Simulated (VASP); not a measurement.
# KBr (I4/mmm) in VASP: notebook, part 2 of 2

VASP 6.6.1. Earlier steps stand in the parts before.

## 3. Single point, HSE06 (uniaxial z strain +1.5%)

The input, POSCAR:

```
KBr
1.0
    0.0000000000      3.3022478065      3.3517815236
    3.3022478065      0.0000000000      3.3517815236
    3.3022478065      3.3022478065      0.0000000000
K Br
1 1
Direct
    0.0000000000      0.0000000000      0.0000000000
    0.5000000000      0.5000000000      0.5000000000
```

The input, INCAR.step1:

```
PREC = Accurate
ENCUT = 520
EDIFF = 1E-5
ISMEAR = 0
SIGMA = 0.01
LREAL = False
LASPH = True
NELM = 100
ALGO = Normal
ISIF = 2
LWAVE = True
NBANDS = 15
GGA = PE
```

The input, INCAR.step2:

```
PREC = Accurate
ENCUT = 520
EDIFF = 1E-6
ISMEAR = 0
SIGMA = 0.01
LREAL = False
LASPH = True
NELM = 100
ALGO = Normal
ISIF = 2
LWAVE = False
LCHARG = True
GGA = PE
LHFCALC = True
HFSCREEN = 0.2079
PRECFOCK = Normal
LELF = True
LVHAR = True
NBANDS = 15
ISTART = 1
```

The input, KPOINTS:

```
regular mesh
0
Gamma
  4 4 4
```

Potentials or basis: VASP PAW PBE potentials, release 64 (K_sv, Br).

Started as:

```console
$ cat potpaw_PBE.64/K_sv/POTCAR potpaw_PBE.64/Br/POTCAR > POTCAR
$ cp INCAR.step1 INCAR
$ mpirun -np 1 vasp_std > vasp.out
$ cp INCAR.step2 INCAR
$ mpirun -np 1 vasp_std > vasp.out
```

OUTCAR:

```text
PREC = Accurate
   ENCUT = 520
   EDIFF = 1E-6
   ISMEAR = 0
   LREAL = False
   LASPH = True
   NELM = 100
   ISIF = 2
   GGA = PE
   LHFCALC = True
   HFSCREEN = 0.2079
   PRECFOCK = Normal
   ISTART = 1

 ion  position               nearest neighbor table
   1  0.000  0.000  0.000-   2 3.30   2 3.30   2 3.30   2 3.30
   2  0.500  0.500  0.500-   1 3.30   1 3.30   1 3.30   1 3.30

  LATTYP: Found a body centered tetragonal cell.
 ALAT       =     4.6700836343
 C/A-ratio  =     1.4354267658

  Lattice vectors:

 A1 = (  -3.3022478065,   0.0000000000,   3.3517815236)
 A2 = (   3.3022478065,   0.0000000000,   3.3517815236)
 A3 = (   0.0000000000,   3.3022478065,  -3.3517815236)

Analysis of symmetry for initial positions (statically):
=====================================================================
 Subroutine PRICEL returns:
 Original cell was already a primitive cell.

 Routine SETGRP: Setting up the symmetry group for a
 body centered tetragonal supercell.

 Subroutine GETGRP returns: Found 16 space group operations
 (whereof 16 operations were pure point group operations)
 out of a pool of 16 trial point group operations.

The static configuration has the point symmetry D_4h.

Analysis of symmetry for dynamics (positions and initial velocities):
=====================================================================
 Subroutine PRICEL returns:
 Original cell was already a primitive cell.

 Routine SETGRP: Setting up the symmetry group for a
 body centered tetragonal supercell.

 Subroutine GETGRP returns: Found 16 space group operations
 (whereof 16 operations were pure point group operations)
 out of a pool of 16 trial point group operations.

The dynamic configuration has the point symmetry D_4h.

 Subroutine INISYM returns: Found 16 space group operations
 (whereof 16 operations are pure point group operations),
 and found     1 'primitive' translations

----------------------------------------------------------------------------------------

                                     Primitive cell
[... 117 lines left out ...]
   LRPA    =     F    only Hartree local field effects (RPA)
 non-spin polarized calculation
 Gauss-broadening in eV      SIGMA  =   0.01
  energy-cutoff  :      520.00
  volume of cell :       73.10
 maximum number of plane-waves:      1996
 NGX is ok and might be reduce to    36

 number of electron      15.9999997 magnetization

 Free energy of the ion-electron system (eV)
  ---------------------------------------------------
  ext. energy  EPLUGINS =         0.00000000
  ---------------------------------------------------
  free energy    TOTEN  =        -7.17081122 eV

  energy without entropy =       -7.17081122  energy(sigma->0) =       -7.17081122

 E-fermi :  -2.5989     XC(G=0):  -6.1292

 val. band max:       -2.6764769243   @ k =   0.0000   0.0000   0.0000
 cond. band min:       2.8718815567   @ k =   0.0000   0.0000   0.0000
 fundamental gap:      5.5483584810
 Fermi energy:        -2.5989468073

 k-point     1 :       0.0000    0.0000    0.0000
  band No.  band energies     occupation
      1     -32.6810      2.00000
      2     -15.9797      2.00000
      3     -14.8038      2.00000
      4     -14.8038      2.00000
      5     -14.8034      2.00000
      6      -2.6810      2.00000
      7      -2.6765      2.00000
      8      -2.6765      2.00000
      9       2.8719      0.00000
     10       6.2226      0.00000
     11       6.3145      0.00000
     12       6.3145      0.00000
     13       7.1880      0.00000
     14       7.2620      0.00000
[... 203 lines left out ...]
      2     -15.9522      2.00000
      3     -14.8660      2.00000
      4     -14.8660      2.00000
      5     -14.7226      2.00000
      6      -3.2865      2.00000
      7      -3.2865      2.00000
      8      -3.1986      2.00000
      9       5.9179      0.00000
     10       5.9179      0.00000
     11       6.8651      0.00000
     12       7.7815      0.00000
     13       9.3478      0.00000
     14       9.8823      0.00000
     15       9.9130      0.00000

------------------------ aborting loop because EDIFF is reached ----------------------------------------

  FORCE on cell =-STRESS in cart. coord.  units (eV):
  Direction    XX          YY          ZZ          XY          YZ          ZX
  --------------------------------------------------------------------------------------
  -------------------------------------------------------------------------------------
  Total        0.1675105      0.1675105     -0.0296579      0.0000000      0.0000000     -0.0000000
  in kB        3.6713662      3.6713662     -0.6500192      0.0000000      0.0000000     -0.0000000
  external PRESSURE =       2.2309044 kB  Pullay stress =       0.0000000 kB

 VOLUME and BASIS-vectors are now :
 -----------------------------------------------------------------------------
  energy-cutoff  :      520.00
  volume of cell :       73.10
      direct lattice vectors                 reciprocal lattice vectors
     0.000000000  3.302247807  3.351781524    -0.151412017  0.151412017  0.149174401
     3.302247807  0.000000000  3.351781524     0.151412017 -0.151412017  0.149174401
     3.302247807  3.302247807  0.000000000     0.151412017  0.151412017 -0.149174401

 POSITION                                       TOTAL-FORCE (eV/Angst)
 -----------------------------------------------------------------------------------
      0.00000      0.00000      0.00000         0.000000      0.000000      0.000000
      3.30225      3.30225      3.35178         0.000000      0.000000      0.000000
 -----------------------------------------------------------------------------------
    total drift:                               -0.000000      0.000000      0.000000

  FREE ENERGIE OF THE ION-ELECTRON SYSTEM (eV)
  ---------------------------------------------------
  free  energy   TOTEN  =        -7.1708112217 eV

  energy  without entropy=       -7.1708112217  energy(sigma->0) =       -7.17081122
```

Run time: 9.4 min. Hardware: 1 thread of Intel Xeon Platinum 8488C (Sapphire Rapids), shared host; peak memory 0.32 GiB.

What came out:

```
Free energy            : -7.1708 eV
Pressure               : 0.2 GPa
Band gap on the k mesh : 5.55 eV
```

Caveat: the cell differs from its parent crystal (uniaxial z strain +1.5%); the PAW data sets were made with another functional, which shifts forces and pressure a little.
